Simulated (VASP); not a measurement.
# GaW (Pm-3m) in VASP: notebook

GaW is run at these levels: PBE; tasks: relaxation of cell and atoms.

All numbers are computed with VASP 6.6.1; they aren't measurements. Logs are shortened: lines on timing, memory, paths and dates and some standing lists are left out, and cuts for length are marked.

**1. The cell of the first run**

It takes space group Pm-3m (No. 221, cubic). Conventional cell: a = 3.129 Å, b = 3.129 Å, c = 3.129 Å, α = 90.00°, β = 90.00°, γ = 90.00°. Ga (site symmetry m-3m) has 8 W at 2.71 Å and 6 Ga at 3.13 Å within 3.6 Å. Within 3.6 Å of W (site symmetry m-3m) lie 8 Ga at 2.71 Å and 6 W at 3.13 Å.

The cell was generated, and may not be a known phase.

**2. Relaxation of cell and atoms, PBE**

Contents of INCAR:

```
SYSTEM = GaW
ALGO = Fast ; EDIFF = 1E-6
EDIFFG = -0.01 ; ENCUT = 600
GGA = PE ; IBRION = 2
ISIF = 3 ; ISMEAR = 0
LASPH = .TRUE. ; LCHARG = .FALSE.
LREAL = .FALSE. ; LWAVE = .FALSE.
NELM = 100 ; NSW = 100
PREC = Accurate ; SIGMA = 0.1
```

Contents of KPOINTS:

```
k-points
0
G
  18 18 18
  0 0 0
```

Contents of POSCAR:

```
GaW
1.0
    3.1290862048      0.0000000000      0.0000000000
    0.0000000000      3.1290862048      0.0000000000
    0.0000000000      0.0000000000      3.1290862048
Ga W
1 1
Direct
    0.5000000000      0.5000000000      0.5000000000
    0.0000000000      0.0000000000      0.0000000000
```

Potentials or basis: VASP PAW PBE potentials, release 64 (Ga_d, W_sv).

The run is started by

```
> cat potpaw_PBE.64/Ga_d/POTCAR potpaw_PBE.64/W_sv/POTCAR > POTCAR
> mpirun -np 1 vasp_std > vasp.out
```

OUTCAR:

```text
SYSTEM = GaW
   EDIFF = 1E-6
   EDIFFG = -0.01
   ENCUT = 600
   GGA = PE
   IBRION = 2
   ISIF = 3
   ISMEAR = 0
   LASPH = .TRUE.
   LREAL = .FALSE.
   NELM = 100
   NSW = 100
   PREC = Accurate

 ion  position               nearest neighbor table
   1  0.500  0.500  0.500-   2 2.71   2 2.71   2 2.71   2 2.71   2 2.71   2 2.71   2 2.71   2 2.71

   2  0.000  0.000  0.000-   1 2.71   1 2.71   1 2.71   1 2.71   1 2.71   1 2.71   1 2.71   1 2.71

  LATTYP: Found a simple cubic cell.
 ALAT       =     3.1290862048

  Lattice vectors:

 A1 = (   3.1290862048,   0.0000000000,   0.0000000000)
 A2 = (   0.0000000000,   3.1290862048,   0.0000000000)
 A3 = (   0.0000000000,   0.0000000000,   3.1290862048)

Analysis of symmetry for initial positions (statically):
=====================================================================
 Subroutine PRICEL returns:
 Original cell was already a primitive cell.

 Routine SETGRP: Setting up the symmetry group for a
 simple cubic supercell.

 Subroutine GETGRP returns: Found 48 space group operations
 (whereof 48 operations were pure point group operations)
 out of a pool of 48 trial point group operations.

The static configuration has the point symmetry O_h .

Analysis of symmetry for dynamics (positions and initial velocities):
=====================================================================
 Subroutine PRICEL returns:
 Original cell was already a primitive cell.

 Routine SETGRP: Setting up the symmetry group for a
 simple cubic supercell.

 Subroutine GETGRP returns: Found 48 space group operations
 (whereof 48 operations were pure point group operations)
 out of a pool of 48 trial point group operations.

The dynamic configuration has the point symmetry O_h .

 Subroutine INISYM returns: Found 48 space group operations
 (whereof 48 operations are pure point group operations),
 and found     1 'primitive' translations

----------------------------------------------------------------------------------------

                                     Primitive cell

  volume of cell :      30.6374

  direct lattice vectors                    reciprocal lattice vectors
     3.129086205  0.000000000  0.000000000     0.319582119  0.000000000  0.000000000
     0.000000000  3.129086205  0.000000000     0.000000000  0.319582119  0.000000000
     0.000000000  0.000000000  3.129086205     0.000000000  0.000000000  0.319582119

  length of vectors
     3.129086205  3.129086205  3.129086205     0.319582119  0.319582119  0.319582119

  position of ions in fractional coordinates (direct lattice)
     0.500000000  0.500000000  0.500000000
     0.000000000  0.000000000  0.000000000

  ion indices of the primitive-cell ions
   primitive index   ion index
                 1           1
                 2           2

----------------------------------------------------------------------------------------

 KPOINTS: k-points

Automatic generation of k-mesh.
 Grid dimensions read from file:
 generate k-points for:   18   18   18

 Generating k-lattice:

  Cartesian coordinates                     Fractional coordinates (reciprocal lattice)
     0.017754562  0.000000000  0.000000000     0.055555556  0.000000000  0.000000000
     0.000000000  0.017754562  0.000000000     0.000000000  0.055555556  0.000000000
     0.000000000  0.000000000  0.017754562     0.000000000  0.000000000  0.055555556

  Length of vectors
     0.017754562  0.017754562  0.017754562

  Shift w.r.t. Gamma in fractional coordinates (k-lattice)
     0.000000000  0.000000000  0.000000000

 Subroutine IBZKPT returns following result:
 ===========================================

 Found    220 irreducible k-points:

 Following reciprocal coordinates:
            Coordinates               Weight
  0.000000  0.000000  0.000000      1.000000
  0.055556  0.000000  0.000000      6.000000
  0.111111  0.000000  0.000000      6.000000
  0.166667  0.000000  0.000000      6.000000
  0.222222  0.000000  0.000000      6.000000
  0.277778  0.000000  0.000000      6.000000
[... 16 lines left out ...]
  0.277778  0.111111  0.000000     24.000000
  0.333333  0.111111  0.000000     24.000000
 [... further k-points ...]
   k-points           NKPTS =    220   k-points in BZ     NKDIM =    220   number of bands    NBANDS=     17
   number of dos      NEDOS =    301   number of ions     NIONS =      2
   total plane-waves  NPLWV =  21952
   dimension x,y,z NGX =    28 NGY =   28 NGZ =   28
   dimension x,y,z NGXF=    56 NGYF=   56 NGZF=   56
   ions per type =               1   1
   NGX,Y,Z   is equivalent  to a cutoff of  14.88, 14.88, 14.88 a.u.
   NGXF,Y,Z  is equivalent  to a cutoff of  29.75, 29.75, 29.75 a.u.
 SYSTEM =  GaW
   PREC   = accura    normal or accurate (medium, high low for compatibility)
   ISTART =      0    job   : 0-new  1-cont  2-samecut
   ICHARG =      2    charge: 1-file 2-atom 10-const
   ISPIN  =      1    spin polarized calculation?
   LNONCOLLINEAR =      F non collinear calculations
   LSORBIT =      F    spin-orbit coupling
   LASPH  =      T    aspherical Exc in radial PAW
   ENCUT  =  600.0 eV  44.10 Ry    6.64 a.u.   6.25  6.25  6.25*2*pi/ulx,y,z
   NELM   =    100;   NELMIN=  2; NELMDL= -5     # of ELM steps
   EDIFF  = 0.1E-05   stopping-criterion for ELM
   LREAL  =      F    real-space projection
   EDIFFG = -.1E-01   stopping-criterion for IOM
   NSW    =    100    number of steps for IOM
   IBRION =      2    ionic relax: 0-MD 1-quasi-New 2-CG
   NFREE  =      1    steps in history (QN), initial steepest desc. (CG)
   ISIF   =      3    stress and relaxation
   ISYM   =      2    0-nonsym 1-usesym 2-fastsym
   POTIM  = 0.5000    time-step for ionic-motion
   TEBEG  =    0.0;   TEEND  =   0.0 temperature during run
   PSTRESS=    0.0 pullay stress
   NELECT =      27.0000    total number of electrons
   NUPDOWN=      -1.0000    fix difference up-down
   EMIN   =  10.00;   EMAX   =-10.00  energy-range for DOS
   EFERMI =   0.00;   METHOD = LEGACY
   ISMEAR =     0;   SIGMA  =   0.10  broadening in eV -4-tet -1-fermi 0-gaus
   EFERMI_NEDOS =   21; number of points for ismear=-14 and -15
   IALGO  =     68    algorithm
   IMIX   =      4    mixing-type and parameters
     AMIX     =   0.40;   BMIX     =  1.00
     AMIX_MAG =   1.60;   BMIX_MAG =  1.00
  volume/ion in A,a.u.               =      15.32       103.38
  Fermi-wavevector in a.u.,A,eV,Ry     =   1.569562  2.966043 33.518303  2.463526
  Thomas-Fermi vector in A             =   2.671426
   LORBIT       =      0    0 simple, 1 ext, 2 COOP (PROOUT), +10 PAW based schemes
   GGA     = PE    functional components
   LHFCALC =     F    Hartree Fock is set to
   AEXX    =    0.0000 exact exchange contribution
   IVDW    =     0    specifies the selected vdW correction
   LEPSILON=     F    determine dielectric tensor
   LRPA    =     F    only Hartree local field effects (RPA)
 conjugate gradient relaxation of ions
 non-spin polarized calculation
 RMM-DIIS sequential band-by-band and
 Gauss-broadening in eV      SIGMA  =   0.10
  energy-cutoff  :      600.00
  volume of cell :       30.64
 maximum number of plane-waves:      1064
 NGX is ok and might be reduce to    28

 number of electron      27.0000008 magnetization

 Free energy of the ion-electron system (eV)
  ---------------------------------------------------
  ext. energy  EPLUGINS =         0.00000000
  ---------------------------------------------------
  free energy    TOTEN  =       -14.92400703 eV

  energy without entropy =      -14.91662359  energy(sigma->0) =      -14.92031531

 E-fermi :   9.4627     XC(G=0): -13.0184

 val. band max:        9.4601231066   @ k =   0.2778   0.2778   0.2222
 cond. band min:       9.4724501558   @ k =   0.5000   0.5000   0.3333
 fundamental gap:      0.0123270492
 Fermi energy:         9.4626533009

 k-point     1 :       0.0000    0.0000    0.0000
  band No.  band energies     occupation
      1     -64.4408      2.00000
      2     -28.5478      2.00000
      3     -28.5478      2.00000
      4     -28.5478      2.00000
      5      -5.2904      2.00000
      6      -5.2904      2.00000
[... 9 lines left out ...]
     16      13.6701      0.00000
     17      13.6701      0.00000

 k-point     2 :       0.0556    0.0000    0.0000
  band No.  band energies     occupation
      1     -64.4405      2.00000
      2     -28.5559      2.00000
      3     -28.5471      2.00000
      4     -28.5471      2.00000
      5      -5.2891      2.00000
      6      -5.2846      2.00000
[... 9 lines left out ...]
     16      13.3959      0.00000
     17      13.9399      0.00000

 k-point     3 :       0.1111    0.0000    0.0000
  band No.  band energies     occupation
      1     -64.4396      2.00000
      2     -28.5792      2.00000
      3     -28.5451      2.00000
      4     -28.5451      2.00000
      5      -5.2852      2.00000
      6      -5.2679      2.00000
[... 9 lines left out ...]
     16      12.7822      0.00000
     17      14.5652      0.00000

 k-point     4 :       0.1667    0.0000    0.0000
  band No.  band energies     occupation
      1     -64.4382      2.00000
      2     -28.6147      2.00000
      3     -28.5422      2.00000
      4     -28.5422      2.00000
      5      -5.2793      2.00000
      6      -5.2424      2.00000
[... 9 lines left out ...]
     16      12.1728      0.00000
     17      15.3437      0.00000

 k-point     5 :       0.2222    0.0000    0.0000
  band No.  band energies     occupation
      1     -64.4365      2.00000
      2     -28.6580      2.00000
      3     -28.5385      2.00000
      4     -28.5385      2.00000
      5      -5.2720      2.00000
      6      -5.2114      2.00000
[... 9 lines left out ...]
     16      11.8131      0.00000
     17      16.1985      0.00000

 k-point     6 :       0.2778    0.0000    0.0000
  band No.  band energies     occupation
      1     -64.4347      2.00000
      2     -28.7037      2.00000
      3     -28.5346      2.00000
      4     -28.5346      2.00000
      5      -5.2643      2.00000
      6      -5.1785      2.00000
[... 9 lines left out ...]
     16      11.8079      0.00000
     17      17.1083      0.00000

 k-point     7 :       0.3333    0.0000    0.0000
  band No.  band energies     occupation
      1     -64.4330      2.00000
      2     -28.7463      2.00000
      3     -28.5310      2.00000
      4     -28.5310      2.00000
      5      -5.2571      2.00000
      6      -5.1479      2.00000
[... 9 lines left out ...]
     16      12.1062      0.00000
     17      18.0505      0.00000

 k-point     8 :       0.3889    0.0000    0.0000
  band No.  band energies     occupation
      1     -64.4316      2.00000
      2     -28.7808      2.00000
      3     -28.5280      2.00000
      4     -28.5280      2.00000
      5      -5.2511      2.00000
      6      -5.1465      2.00000
[... 9 lines left out ...]
     16      12.5597      0.00000
     17      18.3092      0.00000
[... 203 lines left out ...]
      1     -64.4301      2.00000
      2     -28.8100      2.00000
      3     -28.5331      2.00000
      4     -28.5247      2.00000
      5      -5.2427      2.00000
      6      -5.1556      2.00000
[... 9 lines left out ...]
     16      13.1442      0.00000
     17      17.9505      0.00000

 k-point    20 :       0.1111    0.1111    0.0000
  band No.  band energies     occupation
      1     -64.4384      2.00000
      2     -28.5779      2.00000
      3     -28.5748      2.00000
      4     -28.5425      2.00000
      5      -5.2722      2.00000
      6      -5.2540      2.00000
[... 9 lines left out ...]
     16      13.5046      0.00000
     17      13.7851      0.00000

 k-point    21 :       0.1667    0.1111    0.0000
  band No.  band energies     occupation
      1     -64.4370      2.00000
      2     -28.6118      2.00000
      3     -28.5731      2.00000
      4     -28.5395      2.00000
      5      -5.2647      2.00000
      6      -5.2311      2.00000
[... 9 lines left out ...]
     16      12.9387      0.00000
     17      14.3744      0.00000

 k-point    22 :       0.2222    0.1111    0.0000
  band No.  band energies     occupation
      1     -64.4353      2.00000
      2     -28.6548      2.00000
      3     -28.5692      2.00000
      4     -28.5359      2.00000
      5      -5.2575      2.00000
      6      -5.2011      2.00000
[... 9 lines left out ...]
     16      12.4405      0.00000
     17      15.0978      0.00000

 k-point    23 :       0.2778    0.1111    0.0000
  band No.  band energies     occupation
      1     -64.4335      2.00000
      2     -28.7002      2.00000
      3     -28.5651      2.00000
      4     -28.5320      2.00000
      5      -5.2504      2.00000
      6      -5.1689      2.00000
[... 9 lines left out ...]
     16      12.2359      0.00000
     17      15.8351      0.00000

 k-point    24 :       0.3333    0.1111    0.0000
  band No.  band energies     occupation
      1     -64.4318      2.00000
      2     -28.7426      2.00000
      3     -28.5612      2.00000
      4     -28.5283      2.00000
      5      -5.2439      2.00000
      6      -5.1588      2.00000
[... 9 lines left out ...]
     16      12.3483      0.00000
     17      16.7363      0.00000

 [... further k-points ...]

------------------------ aborting loop because EDIFF is reached ----------------------------------------

  FORCE on cell =-STRESS in cart. coord.  units (eV):
  Direction    XX          YY          ZZ          XY          YZ          ZX
  --------------------------------------------------------------------------------------
  -------------------------------------------------------------------------------------
  Total        0.0069430      0.0069430      0.0069430     -0.0000000     -0.0000000      0.0000000
  in kB        0.3630813      0.3630813      0.3630813     -0.0000000     -0.0000000      0.0000000
  external PRESSURE =       0.3630813 kB  Pullay stress =       0.0000000 kB

 VOLUME and BASIS-vectors are now :
 -----------------------------------------------------------------------------
  energy-cutoff  :      600.00
  volume of cell :       30.64
      direct lattice vectors                 reciprocal lattice vectors
     3.129086205  0.000000000  0.000000000     0.319582119  0.000000000  0.000000000
     0.000000000  3.129086205  0.000000000     0.000000000  0.319582119  0.000000000
     0.000000000  0.000000000  3.129086205     0.000000000  0.000000000  0.319582119

 POSITION                                       TOTAL-FORCE (eV/Angst)
 -----------------------------------------------------------------------------------
      1.56454      1.56454      1.56454         0.000000      0.000000      0.000000
      0.00000      0.00000      0.00000         0.000000      0.000000      0.000000
 -----------------------------------------------------------------------------------
    total drift:                                0.000000      0.000000      0.000000

  FREE ENERGIE OF THE ION-ELECTRON SYSTEM (eV)
  ---------------------------------------------------
  free  energy   TOTEN  =       -14.9240070257 eV

  energy  without entropy=      -14.9166235933  energy(sigma->0) =      -14.92031531

 reached required accuracy - stopping structural energy minimisation
```

Wall time 69 s (1 thread of AMD EPYC 9R45 (Zen 5), shared host); peak memory 0.25 GiB.

What came out:

* Free energy: -14.9240 eV
* Pressure after relaxing: 0.0 GPa
* Band gap on the k mesh: zero (an odd number of electrons rules out a gap without spin polarisation)

Final structure:
```
Ga W
1.0
     3.12909    0.00000    0.00000
     0.00000    3.12909    0.00000
     0.00000    0.00000    3.12909
Ga W
1 1
Direct
  0.50000 0.50000 0.50000
  0.00000 0.00000 0.00000
```

Levels at points of the mesh, in eV from the Fermi level:
```tsv
k point	band 10	band 11	band 12	band 13	band 14	band 15	band 16	band 17
(0.00, 0.00, 0.00)	-11.33	-2.85	-2.85	1.89	1.89	1.89	4.21	4.21
(0.50, 0.00, 0.00)	-7.16	-6.94	-2.31	-1.11	-1.11	2.02	3.68	8.39
(0.50, 0.50, 0.00)	-7.15	-2.77	-2.30	-2.30	0.26	0.26	3.57	5.92
(0.50, 0.50, 0.50)	-4.85	-4.85	-4.85	-1.72	3.72	4.47	4.47	4.47
```

Caveat: the relaxation stopped at its first step, so nothing moved; spin-orbit coupling is left out, which moves the levels of the heavy elements.

**3. Relaxation of cell and atoms, PBE**

This run uses another cell than the first one, of 20.33 Å³/atom.

Contents of INCAR:

```
ALGO = Normal ; EDIFF = 1E-7
EDIFFG = -0.04 ; ENCUT = 500
GGA = PE ; GGA_COMPAT = False
IBRION = 2 ; ISIF = 3
ISMEAR = 0 ; LASPH = True
LCHARG = False ; LREAL = False
LWAVE = False ; NELM = 120
NELMIN = 4 ; NSW = 90
PREC = Accurate ; SIGMA = 0.1
```

Contents of KPOINTS:

```
k-points
0
Gamma
  6 6 6
```

Contents of POSCAR:

```
GaW
1.0
    3.4389123700      0.0000000000      0.0000000000
    0.0000000000      3.4389123700      0.0000000000
    0.0000000000      0.0000000000      3.4389123700
Ga W
1 1
Direct
    0.5000000000      0.5000000000      0.5000000000
    0.0000000000      0.0000000000      0.0000000000
```

Potentials or basis: VASP PAW PBE potentials, release 64 (Ga_d, W_sv).

The run is started by

```
> cat potpaw_PBE.64/Ga_d/POTCAR potpaw_PBE.64/W_sv/POTCAR > POTCAR
> mpirun -np 1 vasp_std > vasp.out
```

It took 89 s on 1 thread of Intel Xeon 8481C, shared host; peak memory 0.18 GiB.

The run converged. Its results:

```
Free energy                           : -14.9202 eV
Relaxed volume                        : 15.35 Å³/atom
Relaxed cell                          : a = 3.131 Å, b = 3.131 Å, c = 3.131 Å, α = 90.00°, β = 90.00°, γ = 90.00°
Space group after relaxing (to 0.1 Å) : Pm-3m (No. 221)
Energy gained by relaxing             : 584.3 meV/atom
Ionic steps                           : 5
Pressure after relaxing               : 0.0 GPa
Band gap on the k mesh                : zero (an odd number of electrons rules out a gap without spin polarisation)
```

The path:
```tsv
step	energy change (eV)	largest force (eV/Å)	pressure (GPa)	volume (Å³)
1	0.0000	0.0000	-28.78	40.67
2	0.9874	0.0000	114.05	22.74
3	-1.1619	0.0000	-3.49	31.29
4	-1.1677	0.0000	-1.27	30.91
5	-1.1685	0.0000	0.02	30.70
```

Final structure:
```
Ga W
1.0
     3.13120    0.00000    0.00000
     0.00000    3.13120    0.00000
     0.00000    0.00000    3.13120
Ga W
1 1
Direct
  0.50000 0.50000 0.50000
  0.00000 0.00000 0.00000
```

Levels at points of the mesh, in eV from the Fermi level:
```csv
k point,band 10,band 11,band 12,band 13,band 14,band 15,band 16,band 17
"(0.00, 0.00, 0.00)",-11.39,-2.96,-2.96,1.77,1.77,1.77,4.13,4.13
"(0.50, 0.00, 0.00)",-7.22,-7.02,-2.42,-1.21,-1.21,1.90,3.55,8.31
"(0.50, 0.50, 0.00)",-7.21,-2.88,-2.37,-2.37,0.15,0.15,3.43,5.44
"(0.50, 0.50, 0.50)",-4.93,-4.93,-4.93,-1.78,3.58,3.58,4.37,4.37
```

Caveat: the volume moved by over 15 % at a fixed basis, so the end points are rough; spin-orbit coupling is left out, which moves the levels of the heavy elements.

The gap in the log of VASP goes by the Fermi energy; the results here count the filled bands.